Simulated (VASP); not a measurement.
A run of VASP 6.6.1:

The input INCAR:

```
ALGO = Normal
EDIFF = 1E-6
ENCUT = 500
GGA = PS
GGA_COMPAT = False
ISIF = 2
ISMEAR = 0
LASPH = True
LCHARG = False
LREAL = False
LWAVE = False
NBANDS = 12
NELM = 120
PREC = Accurate
SIGMA = 0.1
```

File KPOINTS:

```
k-points
0
Gamma
  18 18 18
```

The input POSCAR:

```
Au
1.0
    0.0000000000      2.0418217813      2.0418217813
    2.0418217813      0.0000000000      2.0418217813
    2.0418217813      2.0418217813      0.0000000000
Au
1
Direct
    0.0000000000      0.0000000000      0.0000000000
```

Potentials or basis: VASP PAW PBE potentials, release 64 (Au).

The run is started by

```console
$ cat potpaw_PBE.64/Au/POTCAR > POTCAR
$ mpirun -np 1 vasp_std > vasp.out
```

Hardware: 1 thread of Intel Xeon 8481C, on a shared host.

Task: How long does it take, and how much memory?

Result: Run time: 22 s on 1 thread of Intel Xeon 8481C, with other jobs on the host, peak memory 0.17 GiB. Counts: scf iterations 11, k points 195.
